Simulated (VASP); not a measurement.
# CoSi (P4/nmm) in VASP: further runs

Runs on CoSi. Level: PBE. Tasks: single point, relaxation of cell and atoms.

All numbers are computed with VASP 6.6.1; they aren't measurements. Logs are shortened: lines on timing, memory, paths and dates and some standing lists are left out, and cuts for length are marked.

### 1 The cell of the first run

The structure is tetragonal, space group P4/nmm (No. 129). Conventional cell: a = 3.715 Å, b = 3.715 Å, c = 3.543 Å, α = 90.00°, β = 90.00°, γ = 90.00°. Within 2.6 Å of Co (site symmetry 4mm) lie 4 Si at 1.97 Å. Within 2.7 Å of Si (site symmetry -4m2) lie 4 Co at 1.97 Å and 4 Si at 2.63 Å.

The cell was built from a structure type or drawn by symmetry, and may not be a known phase.

### 2 Single point, PBE, collinear spin, ferromagnetic start

INCAR

```
  ALGO = Normal
  EDIFF = 1E-6
  ENCUT = 600
  GGA = PE
  GGA_COMPAT = False
  ISIF = 2
  ISMEAR = 0
  ISPIN = 2
  LASPH = True
  LCHARG = False
  LMAXMIX = 4
  LORBIT = 11
  LREAL = False
  LWAVE = False
  MAGMOM = 3 3 0 0
  NBANDS = 25
  NELM = 200
  PREC = Accurate
  SIGMA = 0.1
```

KPOINTS

```
k-points
0
Gamma
  6 6 6
```

POSCAR

```
CoSi
1.0
    3.7152131600      0.0000000000      0.0000000000
    0.0000000000      3.7152131600      0.0000000000
    0.0000000000      0.0000000000      3.5427228100
Co Si
2 2
Direct
    0.5000000000      0.0000000000      0.6838653900
    0.0000000000      0.5000000000      0.3161346100
    0.0000000000      0.0000000000      0.5000000000
    0.5000000000      0.5000000000      0.5000000000
```

Potentials or basis: VASP PAW PBE potentials, release 64 (Co, Si).

On the command line:

```
$ cat potpaw_PBE.64/Co/POTCAR potpaw_PBE.64/Si/POTCAR > POTCAR
$ mpirun -np 1 vasp_std > vasp.out
```

OUTCAR:

```text
EDIFF = 1E-6
   ENCUT = 600
   GGA = PE
   ISIF = 2
   ISMEAR = 0
   ISPIN = 2
   LASPH = True
   LORBIT = 11
   LREAL = False
   NELM = 200
   PREC = Accurate

 ion  position               nearest neighbor table
   1  0.500  0.000  0.684-   3 1.97   4 1.97   4 1.97   3 1.97   2 2.93   2 2.93   2 2.93   2 2.93

   2  0.000  0.500  0.316-   3 1.97   4 1.97   3 1.97   4 1.97   1 2.93   1 2.93   1 2.93   1 2.93

   3  0.000  0.000  0.500-   1 1.97   2 1.97   2 1.97   1 1.97   4 2.63   4 2.63   4 2.63   4 2.63

   4  0.500  0.500  0.500-   1 1.97   2 1.97   1 1.97   2 1.97   3 2.63   3 2.63   3 2.63   3 2.63

  LATTYP: Found a simple tetragonal cell.
 ALAT       =     3.7152131600
 C/A-ratio  =     0.9535718833

  Lattice vectors:

 A1 = (   3.7152131600,   0.0000000000,   0.0000000000)
 A2 = (   0.0000000000,   3.7152131600,   0.0000000000)
 A3 = (   0.0000000000,   0.0000000000,   3.5427228100)

Analysis of symmetry for initial positions (statically):
=====================================================================
 Subroutine PRICEL returns:
 Original cell was already a primitive cell.

 Routine SETGRP: Setting up the symmetry group for a
 simple tetragonal supercell.

 Subroutine GETGRP returns: Found 16 space group operations
 (whereof  8 operations were pure point group operations)
 out of a pool of 16 trial point group operations.

The static configuration has the point symmetry D_2d.
 The point group associated with its full space group is D_4h.

Analysis of symmetry for dynamics (positions and initial velocities):
=====================================================================
 Subroutine PRICEL returns:
 Original cell was already a primitive cell.

 Routine SETGRP: Setting up the symmetry group for a
 simple tetragonal supercell.

 Subroutine GETGRP returns: Found 16 space group operations
 (whereof  8 operations were pure point group operations)
 out of a pool of 16 trial point group operations.

The dynamic configuration has the point symmetry D_2d.
 The point group associated with its full space group is D_4h.

Analysis of structural, dynamic, and magnetic symmetry:
=====================================================================
 Subroutine PRICEL returns:
 Original cell was already a primitive cell.

 Routine SETGRP: Setting up the symmetry group for a
 simple tetragonal supercell.

 Subroutine GETGRP returns: Found 16 space group operations
 (whereof  8 operations were pure point group operations)
 out of a pool of 16 trial point group operations.

The overall configuration has the point symmetry D_2d.
 The point group associated with its full space group is D_4h.

 Subroutine INISYM returns: Found 16 space group operations
 (whereof  8 operations are pure point group operations),
 and found     1 'primitive' translations

----------------------------------------------------------------------------------------

                                     Primitive cell

  volume of cell :      48.8995

  direct lattice vectors                    reciprocal lattice vectors
     3.715213160  0.000000000  0.000000000     0.269163560  0.000000000  0.000000000
     0.000000000  3.715213160  0.000000000     0.000000000  0.269163560  0.000000000
     0.000000000  0.000000000  3.542722810     0.000000000  0.000000000  0.282268767

  length of vectors
     3.715213160  3.715213160  3.542722810     0.269163560  0.269163560  0.282268767

  position of ions in fractional coordinates (direct lattice)
     0.500000000  0.000000000  0.683865390
     0.000000000  0.500000000  0.316134610
     0.000000000  0.000000000  0.500000000
     0.500000000  0.500000000  0.500000000

  ion indices of the primitive-cell ions
   primitive index   ion index
                 1           1
                 2           2
                 3           3
                 4           4

----------------------------------------------------------------------------------------

 KPOINTS: k-points

Automatic generation of k-mesh.
 Grid dimensions read from file:
 generate k-points for:    6    6    6

 Generating k-lattice:

  Cartesian coordinates                     Fractional coordinates (reciprocal lattice)
     0.044860593  0.000000000  0.000000000     0.166666667  0.000000000  0.000000000
     0.000000000  0.044860593  0.000000000     0.000000000  0.166666667  0.000000000
     0.000000000  0.000000000  0.047044795     0.000000000  0.000000000  0.166666667

  Length of vectors
     0.044860593  0.044860593  0.047044795

  Shift w.r.t. Gamma in fractional coordinates (k-lattice)
     0.000000000  0.000000000  0.000000000

 Subroutine IBZKPT returns following result:
 ===========================================

 Found     40 irreducible k-points:

 Following reciprocal coordinates:
            Coordinates               Weight
  0.000000  0.000000  0.000000      1.000000
  0.166667  0.000000  0.000000      4.000000
  0.333333  0.000000  0.000000      4.000000
  0.500000  0.000000  0.000000      2.000000
  0.166667  0.166667  0.000000      4.000000
  0.333333  0.166667  0.000000      8.000000
[... 16 lines left out ...]
  0.333333  0.000000  0.333333      8.000000
  0.500000  0.000000  0.333333      4.000000
 [... further k-points ...]
   k-points           NKPTS =     40   k-points in BZ     NKDIM =     40   number of bands    NBANDS=     25
   number of dos      NEDOS =    301   number of ions     NIONS =      4
   total plane-waves  NPLWV =  25200
   dimension x,y,z NGX =    30 NGY =   30 NGZ =   28
   dimension x,y,z NGXF=    60 NGYF=   60 NGZF=   56
   ions per type =               2   2
   NGX,Y,Z   is equivalent  to a cutoff of  13.42, 13.42, 13.14 a.u.
   NGXF,Y,Z  is equivalent  to a cutoff of  26.85, 26.85, 26.28 a.u.
 SYSTEM =  unknown system
   PREC   = accura    normal or accurate (medium, high low for compatibility)
   ISTART =      0    job   : 0-new  1-cont  2-samecut
   ICHARG =      2    charge: 1-file 2-atom 10-const
   ISPIN  =      2    spin polarized calculation?
   LNONCOLLINEAR =      F non collinear calculations
   LSORBIT =      F    spin-orbit coupling
   LASPH  =      T    aspherical Exc in radial PAW
   ENCUT  =  600.0 eV  44.10 Ry    6.64 a.u.   7.42  7.42  7.08*2*pi/ulx,y,z
   NELM   =    200;   NELMIN=  2; NELMDL= -5     # of ELM steps
   EDIFF  = 0.1E-05   stopping-criterion for ELM
   LREAL  =      F    real-space projection
   EDIFFG = 0.1E-04   stopping-criterion for IOM
   NSW    =      0    number of steps for IOM
   IBRION =     -1    ionic relax: 0-MD 1-quasi-New 2-CG
   NFREE  =      0    steps in history (QN), initial steepest desc. (CG)
   ISIF   =      2    stress and relaxation
   ISYM   =      2    0-nonsym 1-usesym 2-fastsym
   POTIM  = 0.5000    time-step for ionic-motion
   TEBEG  =    0.0;   TEEND  =   0.0 temperature during run
   PSTRESS=    0.0 pullay stress
   NELECT =      26.0000    total number of electrons
   NUPDOWN=      -1.0000    fix difference up-down
   EMIN   =  10.00;   EMAX   =-10.00  energy-range for DOS
   EFERMI =   0.00;   METHOD = LEGACY
   ISMEAR =     0;   SIGMA  =   0.10  broadening in eV -4-tet -1-fermi 0-gaus
   EFERMI_NEDOS =   21; number of points for ismear=-14 and -15
   IALGO  =     38    algorithm
   IMIX   =      4    mixing-type and parameters
     AMIX     =   0.40;   BMIX     =  1.00
     AMIX_MAG =   1.60;   BMIX_MAG =  1.00
  volume/ion in A,a.u.               =      12.22        82.50
  Fermi-wavevector in a.u.,A,eV,Ry     =   1.326267  2.506282 23.932443  1.758985
  Thomas-Fermi vector in A             =   2.455667
   LORBIT       =     11    0 simple, 1 ext, 2 COOP (PROOUT), +10 PAW based schemes
   GGA     = PE    functional components
   LHFCALC =     F    Hartree Fock is set to
   AEXX    =    0.0000 exact exchange contribution
   IVDW    =     0    specifies the selected vdW correction
   LEPSILON=     F    determine dielectric tensor
   LRPA    =     F    only Hartree local field effects (RPA)
 spin polarized calculation
 Gauss-broadening in eV      SIGMA  =   0.10
  energy-cutoff  :      600.00
  volume of cell :       48.90
 maximum number of plane-waves:      1663
 NGX is ok and might be reduce to    30
   NGX = 15   NGY = 15   NGZ = 15

 number of electron      25.9999991 magnetization      -0.0031358

 number of electron      25.9999991 magnetization       0.0011798

 Free energy of the ion-electron system (eV)
  ---------------------------------------------------
  ext. energy  EPLUGINS =         0.00000000
  ---------------------------------------------------
  free energy    TOTEN  =       -19.12158803 eV

  energy without entropy =      -19.10875178  energy(sigma->0) =      -19.11516990

 E-fermi :  10.3507     XC(G=0): -11.8472

 val. band max:       10.3243152203   @ k =   0.1667   0.1667   0.3333
 cond. band min:      10.3531178587   @ k =   0.0000   0.0000   0.1667
 fundamental gap:      0.0288026384
 Fermi energy:        10.3506657272

 spin component 1

 k-point     1 :       0.0000    0.0000    0.0000
  band No.  band energies     occupation
      1      -2.8058      1.00000
      2       3.0687      1.00000
      3       5.2932      1.00000
      4       5.2932      1.00000
      5       5.6484      1.00000
      6       6.3207      1.00000
[... 661 lines left out ...]
     24      22.8784      0.00000
     25      23.6100      0.00000

 [... further k-points ...]

 spin component 2

 k-point     1 :       0.0000    0.0000    0.0000
  band No.  band energies     occupation
      1      -2.8058      1.00000
      2       3.0689      1.00000
      3       5.2931      1.00000
      4       5.2931      1.00000
      5       5.6486      1.00000
      6       6.3203      1.00000
[... 661 lines left out ...]
     24      22.8786      0.00000
     25      23.6103      0.00000

 [... further k-points ...]

------------------------ aborting loop because EDIFF is reached ----------------------------------------

  FORCE on cell =-STRESS in cart. coord.  units (eV):
  Direction    XX          YY          ZZ          XY          YZ          ZX
  --------------------------------------------------------------------------------------
  -------------------------------------------------------------------------------------
  Total       29.7869277     29.7869277      5.0063853      0.0000000      0.0000000      0.0000000
  in kB      975.9591664    975.9591664    164.0326143      0.0000000      0.0000000      0.0000000
  external PRESSURE =     705.3169824 kB  Pullay stress =       0.0000000 kB

 VOLUME and BASIS-vectors are now :
 -----------------------------------------------------------------------------
  energy-cutoff  :      600.00
  volume of cell :       48.90
      direct lattice vectors                 reciprocal lattice vectors
     3.715213160  0.000000000  0.000000000     0.269163560  0.000000000  0.000000000
     0.000000000  3.715213160  0.000000000     0.000000000  0.269163560  0.000000000
     0.000000000  0.000000000  3.542722810     0.000000000  0.000000000  0.282268767

 POSITION                                       TOTAL-FORCE (eV/Angst)
 -----------------------------------------------------------------------------------
      1.85761      0.00000      2.42275         0.000000      0.000000      6.257194
      0.00000      1.85761      1.11998        -0.000000      0.000000     -6.257194
      0.00000      0.00000      1.77136         0.000000     -0.000000     -0.000000
      1.85761      1.85761      1.77136        -0.000000      0.000000     -0.000000
 -----------------------------------------------------------------------------------
    total drift:                                0.000000      0.000000      0.000000

  FREE ENERGIE OF THE ION-ELECTRON SYSTEM (eV)
  ---------------------------------------------------
  free  energy   TOTEN  =       -19.1215880309 eV

  energy  without entropy=      -19.1087517775  energy(sigma->0) =      -19.11516990

 total charge

# of ion       s       p       d       tot
------------------------------------------
    1        0.627   0.614   8.010   9.250
    2        0.627   0.614   8.010   9.250
    3        0.846   1.025   0.000   1.872
    4        0.846   1.025   0.000   1.872
--------------------------------------------------
tot          2.946   3.278  16.021  22.244

 magnetization (x)

# of ion       s       p       d       tot
------------------------------------------
    1        0.000   0.000   0.000   0.000
    2        0.000   0.000   0.000   0.000
    3       -0.000  -0.000   0.000  -0.000
    4       -0.000  -0.000   0.000  -0.000
--------------------------------------------------
tot          0.000  -0.000   0.000   0.000
```

Run time: 74 s. Hardware: 1 thread of Intel Xeon Platinum 8488C (Sapphire Rapids), shared host; peak memory 0.24 GiB.

What came out:

- Free energy: -19.1216 eV
- Pressure: 70.5 GPa
- Largest force: 6.257 eV/Å
- Band gap on the k mesh: zero (filled and empty bands overlap)
- Net moment: 0.00 μB per cell
- Valence electrons inside the program's atomic spheres: Co 9.25; Si 1.87

Forces on the atoms (eV/Å):
```
Co   0.000  0.000  6.257
Co   0.000  0.000 -6.257
Si   0.000  0.000  0.000
Si   0.000  0.000  0.000
```

Levels at points of the mesh, in eV from the Fermi level:
Spin up:
```csv
k point,band 10,band 11,band 12,band 13,band 14,band 15,band 16,band 17
"(0.00, 0.00, 0.00)",-1.77,-1.46,-0.58,-0.58,1.54,1.63,3.51,3.58
"(0.50, 0.00, 0.00)",-1.88,-1.55,-1.55,1.96,1.96,2.15,2.15,3.22
"(0.50, 0.50, 0.00)",-2.49,-1.90,-1.90,-0.70,-0.70,2.35,2.35,6.70
"(0.00, 0.00, 0.50)",-1.64,-1.05,-0.88,1.11,1.11,3.36,3.74,4.47
"(0.50, 0.00, 0.50)",-1.48,-1.33,-1.33,-0.19,-0.19,2.38,2.38,3.86
"(0.50, 0.50, 0.50)",-2.47,-0.60,-0.60,-0.43,-0.43,0.39,0.39,1.50
```
Spin down:
| k point | band 9 | band 10 | band 11 | band 12 | band 13 | band 14 | band 15 | band 16 | band 17 | band 18 |
| --- | --- | --- | --- | --- | --- | --- | --- | --- | --- | --- |
| (0.00, 0.00, 0.00) | -1.77 | -1.77 | -1.46 | -0.58 | -0.58 | 1.54 | 1.63 | 3.51 | 3.58 | 6.32 |
| (0.50, 0.00, 0.00) | -1.88 | -1.88 | -1.55 | -1.55 | 1.96 | 1.96 | 2.15 | 2.15 | 3.22 | 3.22 |
| (0.50, 0.50, 0.00) | -2.49 | -2.49 | -1.90 | -1.90 | -0.70 | -0.70 | 2.35 | 2.35 | 6.70 | 6.70 |
| (0.00, 0.00, 0.50) | -2.51 | -1.64 | -1.05 | -0.88 | 1.11 | 1.11 | 3.36 | 3.74 | 4.47 | 4.71 |
| (0.50, 0.00, 0.50) | -1.48 | -1.48 | -1.33 | -1.33 | -0.19 | -0.19 | 2.38 | 2.38 | 3.86 | 3.86 |
| (0.50, 0.50, 0.50) | -2.47 | -2.47 | -0.60 | -0.60 | -0.43 | -0.43 | 0.39 | 0.39 | 1.50 | 1.50 |

Caveat: the cell stands under pressure; forces of over 1 eV/Å act on the atoms, so gaps and moduli don't describe the material at rest.

### 3 Relaxation of cell and atoms, PBE

This run uses another cell than the first one, of 10.92 Å³/atom.

INCAR

```
ALGO = Normal ; EDIFF = 1E-7
EDIFFG = -0.01 ; ENCUT = 600
GGA = PE ; GGA_COMPAT = False
IBRION = 2 ; ISIF = 3
ISMEAR = 0 ; LASPH = True
LCHARG = False ; LREAL = False
LWAVE = False ; NELM = 120
NELMIN = 4 ; NSW = 100
PREC = Accurate ; SIGMA = 0.1
```

KPOINTS

```
k-points
0
Gamma
  12 12 14
```

POSCAR

```
CoSi
1.0
    3.6430842135      0.0000000000      0.0000000000
    0.0000000000      3.6430842135      0.0000000000
    0.0000000000      0.0000000000      3.2902463248
Co Si
2 2
Direct
    0.5000000000      0.0000000000      0.9412237986
    0.0000000000      0.5000000000      0.0587762014
    0.0000000000      0.0000000000      0.5000000000
    0.5000000000      0.5000000000      0.5000000000
```

Potentials or basis: VASP PAW PBE potentials, release 64 (Co, Si).

On the command line:

```
$ cat potpaw_PBE.64/Co/POTCAR potpaw_PBE.64/Si/POTCAR > POTCAR
$ mpirun -np 1 vasp_std > vasp.out
```

It took 9.6 min on 1 thread of Intel Xeon Platinum 8488C (Sapphire Rapids), shared host; peak memory 0.33 GiB.

It converged, with:

```
Free energy                           : -26.5823 eV
Relaxed volume                        : 10.87 Å³/atom
Relaxed cell                          : a = 3.646 Å, b = 3.646 Å, c = 3.272 Å, α = 90.00°, β = 90.00°, γ = 90.00°
Space group after relaxing (to 0.1 Å) : P4/nmm (No. 129)
Energy gained by relaxing             : 0.4 meV/atom
Ionic steps                           : 6
Pressure after relaxing               : 0.0 GPa
Largest force after relaxing          : 0.003 eV/Å
Band gap on the k mesh                : zero (bands 13 and 14 overlap by 2.45 eV)
```

Forces on the atoms (eV/Å):
```
Co   0.000  0.000 -0.003
Co   0.000  0.000  0.003
Si   0.000  0.000  0.000
Si   0.000  0.000  0.000
```

Stress tensor (GPa, compression positive):
```
 0.06  0.00  0.00
 0.00  0.06  0.00
 0.00  0.00 -0.03
```

Step by step:
| step | energy change (eV) | largest force (eV/Å) | pressure (GPa) | volume (Å³) |
| --- | --- | --- | --- | --- |
| 1 | 0.0000 | 0.0819 | -0.13 | 43.67 |
| 2 | -0.0006 | 0.0582 | -0.02 | 43.61 |
| 3 | -0.0012 | 0.0039 | 0.25 | 43.46 |
| 4 | -0.0012 | 0.0318 | -0.51 | 43.58 |
| 5 | -0.0013 | 0.0170 | -0.10 | 43.52 |
| 6 | -0.0014 | 0.0031 | 0.03 | 43.49 |

Final structure:
```cif
data_structure
_symmetry_space_group_name_H-M 'P 1'
_symmetry_Int_Tables_number 1
_cell_length_a 3.6458
_cell_length_b 3.6458
_cell_length_c 3.2719
_cell_angle_alpha 90.000
_cell_angle_beta 90.000
_cell_angle_gamma 90.000
_cell_volume 43.49
loop_
_atom_site_label
_atom_site_type_symbol
_atom_site_fract_x
_atom_site_fract_y
_atom_site_fract_z
_atom_site_occupancy
Co1 Co 0.50000 0.00000 0.94603 1
Co2 Co 0.00000 0.50000 0.05397 1
Si1 Si 0.00000 0.00000 0.50000 1
Si2 Si 0.50000 0.50000 0.50000 1
```

Levels at points of the mesh, in eV from the Fermi level:
| k point | band 11 | band 12 | band 13 | band 14 | band 15 | band 16 |
| --- | --- | --- | --- | --- | --- | --- |
| (0.00, 0.00, 0.00) | -1.30 | -1.11 | -0.87 | -0.11 | 2.11 | 3.43 |
| (0.50, 0.00, 0.00) | -1.70 | -1.70 | 1.01 | 1.01 | 2.83 | 2.83 |
| (0.50, 0.50, 0.00) | -1.33 | -1.33 | 0.19 | 0.19 | 5.78 | 5.78 |
| (0.00, 0.00, 0.50) | -1.02 | -0.19 | 0.32 | 1.19 | 2.22 | 2.22 |
| (0.50, 0.00, 0.50) | -1.56 | -1.56 | -0.94 | -0.94 | 3.29 | 3.29 |
| (0.50, 0.50, 0.50) | -1.45 | -1.45 | -1.12 | -1.12 | 1.11 | 1.11 |

Caveat: the run has no spin polarisation. Spin polarisation is off, so any magnetic state and its effect on volume and gap are missing.
